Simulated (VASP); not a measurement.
A run of VASP 6.6.1 is set up as follows.

The input INCAR:

```
SYSTEM = Na16F
ALGO = Normal
EDIFF = 1E-6
ENCUT = 520
GGA = CA
ISIF = 2
ISMEAR = -1
LASPH = .TRUE.
LCHARG = .TRUE.
LELF = .TRUE.
LREAL = Auto
LVHAR = .TRUE.
LWAVE = .FALSE.
NBANDS = 74
NELM = 80
PREC = Accurate
SIGMA = 0.05
```

Contents of KPOINTS:

```
k-points
0
G
  2 2 2
  0 0 0
```

POSCAR

```
Na16F
1.0
    8.4600000000      0.0000000000      0.0000000000
    0.0000000000      8.4600000000      0.0000000000
    0.0000000000      0.0000000000      8.4600000000
Na F
16 1
Direct
    0.0256491726     -0.0000957447     -0.0258615839
    0.4374822695     -0.0001033097     -0.0314973995
    0.0097673759      0.4998933806     -0.0098411348
    0.0314549645     -0.0000995272      0.5626294326
    0.2371557920      0.2598361702      0.2695296690
    0.4834047281      0.4998955083      0.0158354610
    0.5149437352     -0.0000990544      0.4850559102
    0.7627421986      0.2518427896      0.2372238771
   -0.0157287234      0.4998924350      0.5163743499
    0.2371544917      0.7399574468      0.2695319149
    0.2614664303      0.2545924350      0.7384631206
    0.5105011820      0.4998955083      0.4890960993
    0.7627437352      0.7479496454      0.2372248227
    0.7302444444      0.2601139480      0.7626509456
    0.2614634752      0.7452100473      0.7384652482
    0.7302497636      0.7396836879      0.7626494090
    0.2108687943     -0.0000972813      0.7886369976
```

Potentials or basis: VASP PAW LDA potentials, release 64 (Na_pv, F).

Command:

```console
$ cat potpaw_LDA.64/Na_pv/POTCAR potpaw_LDA.64/F/POTCAR > POTCAR
$ mpirun -np 1 vasp_std > vasp.out
```

(1) Estimate the band gap on the k mesh.

(2) Predict the largest force.

(3) Predict the pressure.

## Answers

(1) zero (an odd number of electrons rules out a gap without spin polarisation).

(2) 0.021 eV/Å.

(3) -0.9 GPa.

Caveat: the k points lie up to 0.37 Å⁻¹ apart, too coarse for converged energies and pressures of a metal.

Time and hardware: the LDA single point behind this (17 atoms in its input) took 8.3 min of wall time on one MPI rank of Intel Xeon 8481C. The host was shared, so the time is rough.
